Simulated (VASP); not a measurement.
Crystal: Ti.

```
CELL_PARAMETERS angstrom
2.95000 0.00000 0.00000
-1.47500 2.55477 0.00000
0.00000 0.00000 4.68000
ATOMIC_POSITIONS crystal
Ti 0.33333 0.66667 0.25000
Ti 0.66667 0.33333 0.75000
```

```yaml
Program: VASP 6.6.1
Task: relaxation of volume and atoms at fixed shape
Functional: PBEsol
Potentials_or_basis: VASP PAW PBE potentials, release 64 (Ti_sv)
Cutoff: 500 eV
k_mesh: 10 × 10 × 5
Occupations: gaussian, width 0.1 eV
Spin: no spin polarisation
```

At the start: pressure -6.1 GPa; volume 17.64 Å³/atom.

Task: How do energy, volume and symmetry change on relaxing?

Result: Over 3 steps the energy falls by 19.1 meV/atom and the volume is 16.67 Å³/atom (-5.5 %); space group P6_3/mmc (No. 194, to 0.1 Å) before and after.

The path:
```
step  energy change (eV)  largest force (eV/Å)  pressure (GPa)  volume (Å³)
   1              0.0000                0.0000           -6.08        35.27
   2             -0.0158                0.0000            5.37        31.96
   3             -0.0382                0.0000           -0.03        33.35
```

Final structure:
```xyz
2
Lattice="2.8954 0.0000 0.0000 -1.4477 2.5075 0.0000 0.0000 0.0000 4.5933" Properties=species:S:1:pos:R:3 pbc="T T T"
Ti    0.0000    1.6716    1.1483
Ti    1.4477    0.8358    3.4450
```

Caveat: the PAW data sets were made with another functional, which shifts forces and pressure a little.

The PBEsol cell relaxation behind this (2 atoms in its input) took 69 s of wall time on one MPI rank of Intel Xeon (Emerald Rapids). Launch command: `mpirun -np 1 vasp_std > vasp.out`. The host was shared with other jobs, which can slow a run.
